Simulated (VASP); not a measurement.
Input of a VASP 6.6.1 run:

Contents of INCAR:

```
SYSTEM = Cu3O2
ALGO = Normal ; EDIFF = 1E-6
ENCUT = 520 ; GGA = PS
ISIF = 2 ; ISMEAR = 0
LASPH = .True. ; LCHARG = .True.
LELF = .True. ; LREAL = .False.
LVHAR = .True. ; LWAVE = .False.
NBANDS = 30 ; NELM = 100
PREC = Accurate ; SIGMA = 0.15
```

File KPOINTS:

```
k-points
0
Gamma
  16 16 16
  0 0 0
```

POSCAR

```
Cu3O2
1.0
   -1.9846860491      1.9846860491      3.6304514900
    1.9846860491     -1.9846860491      3.6304514900
    1.9846860491      1.9846860491     -3.6304514900
Cu O
3 2
Direct
    0.2500000000      0.7500000000      0.5000000000
    0.7500000000      0.2500000000      0.5000000000
    0.0000000000      0.0000000000      0.0000000000
    0.0000000000      0.5000000000      0.5000000000
    0.5000000000      0.0000000000      0.5000000000
```

Potentials or basis: VASP PAW PBE potentials, release 64 (Cu, O).

Launch:

```console
$ cat potpaw_PBE.64/Cu/POTCAR potpaw_PBE.64/O/POTCAR > POTCAR
$ mpirun -np 1 vasp_std > vasp.out
```

What does it give for the band gap on the k mesh?

Zero (an odd number of electrons rules out a gap without spin polarisation).

What does it give for the pressure?

0.9 GPa.

Stress tensor (GPa, compression positive):
```
0.53 0.00 0.00
0.00 0.53 0.00
0.00 0.00 1.69
```

Caveat: the PAW data sets were made with another functional, which shifts forces and pressure a little. With open d or f shells a metallic result of PBEsol can be an artefact of self-interaction; +U or a hybrid may open a gap.

Run time: the PBEsol single point behind this (5 atoms in its input) took 9.9 min of wall time on one MPI rank of Intel Xeon Platinum 8488C (Sapphire Rapids). The host was shared with other jobs.
